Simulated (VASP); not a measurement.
# Si3Ge (R3m) in VASP: single point with r2SCAN

Aim: the single point of Si3Ge with r2SCAN.

Everything below comes from runs of VASP 6.6.1. Logs are shortened: lines on timing, memory, paths and dates and some standing lists are left out, and cuts for length are marked.

### 1 The cell of the first run

The structure is trigonal, space group R3m (No. 160). The conventional cell has a = 3.880 Å, b = 3.880 Å, c = 19.010 Å, α = 90.00°, β = 90.00°, γ = 120.00°. Within 3.1 Å of Ge (site symmetry 3m) lie 4 Si at 2.38 Å. Si (site symmetry 3m) has 4 Si at 2.38 Å within 3.1 Å. Within 3.1 Å of Si (site symmetry 3m) lie 3 Si at 2.38 Å and 1 Ge at 2.38 Å. Si (site symmetry 3m) has 3 Ge at 2.38 Å and 1 Si at 2.38 Å within 3.1 Å.

### 2 Single point, r2SCAN

Input file POSCAR:

```
Si3Ge
1.0
    0.0000000000     -2.7438750000     -2.7438750000
   -2.7438750000      0.0000000000     -2.7438750000
    2.7438750000      2.7438750000     -5.4877500000
Ge Si
1 3
Direct
    0.5000000000      0.5000000000      0.5000000000
    0.0000000000      0.0000000000      0.0000000000
    0.6250000000      0.6250000000      0.1250000000
    0.1250000000      0.1250000000      0.6250000000
```

Input file INCAR.step1:

```
PREC     = Accurate       # precision mode
ENCUT    = 550            # plane-wave cutoff, eV
ISMEAR   = 0              # smearing method
SIGMA    = 0.1            # smearing width, eV
LREAL    = F              # projectors in reciprocal space
LASPH    = T              # aspherical terms in the spheres
NELM     = 120            # most SCF steps
NBANDS   = 21             # bands
GGA      = PE             # functional
ALGO     = Normal         # electronic algorithm
EDIFF    = 1E-5           # SCF threshold, eV
LWAVE    = T              # write WAVECAR
LCHARG   = F              # write CHGCAR
GGA_COMPAT= F
```

Input file INCAR.step2:

```
PREC     = Accurate       # precision mode
ENCUT    = 550            # plane-wave cutoff, eV
EDIFF    = 1E-6           # SCF threshold, eV
ISMEAR   = 0              # smearing method
SIGMA    = 0.1            # smearing width, eV
LREAL    = F              # projectors in reciprocal space
LASPH    = T              # aspherical terms in the spheres
NELM     = 120            # most SCF steps
ALGO     = Normal         # electronic algorithm
ISIF     = 2              # what is computed and relaxed
LWAVE    = F              # write WAVECAR
LCHARG   = T              # write CHGCAR
METAGGA  = R2SCAN         # meta-GGA
LMIXTAU  = T            
LELF     = T              # ELF
LVHAR    = T            
NBANDS   = 21             # bands
ISTART   = 1            
GGA_COMPAT= F
```

Input file KPOINTS:

```
regular mesh
0
Gamma
  6 6 6
```

Potentials or basis: VASP PAW PBE potentials, release 64 (Ge_d, Si).

The run is started by

```bash
$ cat potpaw_PBE.64/Ge_d/POTCAR potpaw_PBE.64/Si/POTCAR > POTCAR
$ cp INCAR.step1 INCAR
$ mpirun -np 1 vasp_std > vasp.out
$ cp INCAR.step2 INCAR
$ mpirun -np 1 vasp_std > vasp.out
```

OUTCAR:

```text
PREC = Accurate
   ENCUT = 550
   EDIFF = 1E-6
   ISMEAR = 0
   LREAL = F
   LASPH = T
   NELM = 120
   ISIF = 2
   METAGGA = R2SCAN
   ISTART = 1

 ion  position               nearest neighbor table
   1  0.500  0.500  0.500-   4 2.38   4 2.38   3 2.38   4 2.38
   2  0.000  0.000  0.000-   3 2.38   3 2.38   3 2.38   4 2.38
   3  0.625  0.625  0.125-   2 2.38   2 2.38   1 2.38   2 2.38
   4  0.125  0.125  0.625-   1 2.38   1 2.38   1 2.38   2 2.38

  LATTYP: Found a trigonal (rhomboedric) cell.
 ALAT       =     6.7210936680
 COS(alpha) =     0.8333333333

  Lattice vectors:

 A1 = (   2.7438750000,   5.4877500000,  -2.7438750000)
 A2 = (   5.4877500000,   2.7438750000,  -2.7438750000)
 A3 = (   2.7438750000,   2.7438750000,  -5.4877500000)

Analysis of symmetry for initial positions (statically):
=====================================================================
 Subroutine PRICEL returns:
 Original cell was already a primitive cell.

 Routine SETGRP: Setting up the symmetry group for a
 trigonal (rhombohedral) supercell.

 Subroutine GETGRP returns: Found  6 space group operations
 (whereof  6 operations were pure point group operations)
 out of a pool of 12 trial point group operations.

The static configuration has the point symmetry C_3v.

Analysis of symmetry for dynamics (positions and initial velocities):
=====================================================================
 Subroutine PRICEL returns:
 Original cell was already a primitive cell.

 Routine SETGRP: Setting up the symmetry group for a
 trigonal (rhombohedral) supercell.

 Subroutine GETGRP returns: Found  6 space group operations
 (whereof  6 operations were pure point group operations)
 out of a pool of 12 trial point group operations.

The dynamic configuration has the point symmetry C_3v.

 Subroutine INISYM returns: Found  6 space group operations
 (whereof  6 operations are pure point group operations),
 and found     1 'primitive' translations

----------------------------------------------------------------------------------------

                                     Primitive cell

  volume of cell :      82.6329

  direct lattice vectors                    reciprocal lattice vectors
     0.000000000 -2.743875000 -2.743875000     0.091112022 -0.273336067 -0.091112022
    -2.743875000  0.000000000 -2.743875000    -0.273336067  0.091112022 -0.091112022
     2.743875000  2.743875000 -5.487750000     0.091112022  0.091112022 -0.091112022

  length of vectors
[... 81 lines left out ...]
   LNONCOLLINEAR =      F non collinear calculations
   LSORBIT =      F    spin-orbit coupling
   LASPH  =      T    aspherical Exc in radial PAW
   ENCUT  =  550.0 eV  40.42 Ry    6.36 a.u.   7.42  7.42 12.85*2*pi/ulx,y,z
   NELM   =    120;   NELMIN=  2; NELMDL=  0     # of ELM steps
   EDIFF  = 0.1E-05   stopping-criterion for ELM
   LREAL  =      F    real-space projection
   EDIFFG = 0.1E-04   stopping-criterion for IOM
   NSW    =      0    number of steps for IOM
   IBRION =     -1    ionic relax: 0-MD 1-quasi-New 2-CG
   NFREE  =      0    steps in history (QN), initial steepest desc. (CG)
   ISIF   =      2    stress and relaxation
   ISYM   =      2    0-nonsym 1-usesym 2-fastsym
   POTIM  = 0.5000    time-step for ionic-motion
   TEBEG  =    0.0;   TEEND  =   0.0 temperature during run
   PSTRESS=    0.0 pullay stress
   NELECT =      26.0000    total number of electrons
   NUPDOWN=      -1.0000    fix difference up-down
   EMIN   =  10.00;   EMAX   =-10.00  energy-range for DOS
   EFERMI =   0.00;   METHOD = LEGACY
   ISMEAR =     0;   SIGMA  =   0.10  broadening in eV -4-tet -1-fermi 0-gaus
   EFERMI_NEDOS =   21; number of points for ismear=-14 and -15
   IALGO  =     38    algorithm
   IMIX   =      4    mixing-type and parameters
     AMIX     =   0.40;   BMIX     =  1.00
     AMIX_MAG =   1.60;   BMIX_MAG =  1.00
  volume/ion in A,a.u.               =      20.66       139.41
  Fermi-wavevector in a.u.,A,eV,Ry     =   1.113478  2.104168 16.868954  1.239833
  Thomas-Fermi vector in A             =   2.250063
   LORBIT       =      0    0 simple, 1 ext, 2 COOP (PROOUT), +10 PAW based schemes
   METAGGA = R2SCAN    functional components
   LHFCALC =     F    Hartree Fock is set to
   AEXX    =    0.0000 exact exchange contribution
   IVDW    =     0    specifies the selected vdW correction
   LEPSILON=     F    determine dielectric tensor
   LRPA    =     F    only Hartree local field effects (RPA)
 non-spin polarized calculation
 Gauss-broadening in eV      SIGMA  =   0.10
  energy-cutoff  :      550.00
  volume of cell :       82.63
 maximum number of plane-waves:      2445
 NGX is ok and might be reduce to    30

 number of electron      25.9999992 magnetization

 Free energy of the ion-electron system (eV)
  ---------------------------------------------------
  ext. energy  EPLUGINS =         0.00000000
  ---------------------------------------------------
  free energy    TOTEN  =       -40.12465559 eV

  energy without entropy =      -40.12465559  energy(sigma->0) =      -40.12465559

 E-fermi :   5.9166     XC(G=0): -10.1241

 val. band max:        5.5017502822   @ k =   0.0000   0.0000   0.0000
 cond. band min:       6.3372668788   @ k =   0.5000   0.5000  -0.0000
 fundamental gap:      0.8355165966
 Fermi energy:         5.9165647561

 k-point     1 :       0.0000    0.0000    0.0000
  band No.  band energies     occupation
      1     -19.4076      2.00000
      2     -19.4010      2.00000
      3     -19.4010      2.00000
      4     -19.3682      2.00000
      5     -19.3682      2.00000
      6      -7.2884      2.00000
[... 565 lines left out ...]
     20      13.3853      0.00000
     21      13.6755      0.00000

 [... further k-points ...]
[... 5 lines left out ...]
  --------------------------------------------------------------------------------------
  -------------------------------------------------------------------------------------
  Total        0.1022602      0.1022602      0.1022602     -0.0388991      0.0388991      0.0388991
  in kB        1.9827333      1.9827333      1.9827333     -0.7542178      0.7542178      0.7542178
  external PRESSURE =       1.9827333 kB  Pullay stress =       0.0000000 kB

 VOLUME and BASIS-vectors are now :
 -----------------------------------------------------------------------------
  energy-cutoff  :      550.00
  volume of cell :       82.63
      direct lattice vectors                 reciprocal lattice vectors
     0.000000000 -2.743875000 -2.743875000     0.091112022 -0.273336067 -0.091112022
    -2.743875000  0.000000000 -2.743875000    -0.273336067  0.091112022 -0.091112022
     2.743875000  2.743875000 -5.487750000     0.091112022  0.091112022 -0.091112022

 POSITION                                       TOTAL-FORCE (eV/Angst)
 -----------------------------------------------------------------------------------
      0.00000      0.00000     -5.48775         0.022970      0.022970     -0.022970
      0.00000      0.00000      0.00000        -0.015106     -0.015106      0.015106
     -1.37194     -1.37194     -4.11581        -0.249011     -0.249011      0.249011
      1.37194      1.37194     -4.11581         0.241148      0.241148     -0.241148
 -----------------------------------------------------------------------------------
    total drift:                               -0.001711     -0.001711      0.002020

  FREE ENERGIE OF THE ION-ELECTRON SYSTEM (eV)
  ---------------------------------------------------
  free  energy   TOTEN  =       -40.1246555874 eV

  energy  without entropy=      -40.1246555874  energy(sigma->0) =      -40.12465559
```

OUTCAR.step1:

```text
PREC = Accurate
   ENCUT = 550
   ISMEAR = 0
   LREAL = F
[... 806 lines left out ...]
      0.00000      0.00000     -5.48775         0.027894      0.027894     -0.027894
      0.00000      0.00000      0.00000        -0.018344     -0.018344      0.018344
     -1.37194     -1.37194     -4.11581        -0.272556     -0.272556      0.272556
      1.37194      1.37194     -4.11581         0.263006      0.263006     -0.263006
 -----------------------------------------------------------------------------------
    total drift:                                0.000031      0.000031     -0.000024

  FREE ENERGIE OF THE ION-ELECTRON SYSTEM (eV)
  ---------------------------------------------------
  free  energy   TOTEN  =       -20.6793617458 eV

  energy  without entropy=      -20.6793616575  energy(sigma->0) =      -20.67936170
```

OSZICAR.step1:

```text
N       E                     dE             d eps       ncg     rms          rms(c)
DAV:   1     0.162051971082E+03    0.16205E+03   -0.12353E+04  1634   0.207E+03
DAV:   2     0.237203785031E+01   -0.15968E+03   -0.15187E+03  1449   0.552E+02
DAV:   3    -0.200904945796E+02   -0.22463E+02   -0.22177E+02  1630   0.108E+02
DAV:   4    -0.209654136976E+02   -0.87492E+00   -0.87394E+00  1614   0.224E+01
DAV:   5    -0.209868241142E+02   -0.21410E-01   -0.21409E-01  1816   0.396E+00    0.629E+00
DAV:   6    -0.207748655852E+02    0.21196E+00   -0.10583E-01  1602   0.188E+00    0.381E+00
DAV:   7    -0.206761648142E+02    0.98701E-01   -0.21074E-01  1527   0.243E+00    0.234E-01
DAV:   8    -0.206783435058E+02   -0.21787E-02   -0.14822E-02  1649   0.101E+00    0.148E-01
DAV:   9    -0.206791897303E+02   -0.84622E-03   -0.13861E-03  1578   0.191E-01    0.771E-02
DAV:  10    -0.206792910355E+02   -0.10131E-03   -0.85147E-05  1687   0.609E-02    0.415E-02
DAV:  11    -0.206793609288E+02   -0.69893E-04   -0.97142E-05  1537   0.471E-02    0.812E-03
DAV:  12    -0.206793617458E+02   -0.81697E-06   -0.26729E-06  1025   0.142E-02
   1 F= -.20679362E+02 E0= -.20679362E+02  d E =-.882187E-07
```

It took 6.2 min on 1 thread of Intel Xeon 8481C, shared host; peak memory 0.24 GiB.

What came out:

```
Free energy            : -40.1247 eV
Pressure               : 0.2 GPa
Largest force          : 0.431 eV/Å
Band gap on the k mesh : 0.84 eV (least direct gap 1.48 eV)
```

Forces on the atoms (eV/Å):
```
Ge   0.023  0.023 -0.023
Si  -0.015 -0.015  0.015
Si  -0.249 -0.249  0.249
Si   0.241  0.241 -0.241
```

Stress tensor (GPa, compression positive):
```
 0.20 -0.08  0.08
-0.08  0.20  0.08
 0.08  0.08  0.20
```

Caveat: the PAW data sets were made with another functional, which shifts forces and pressure a little.
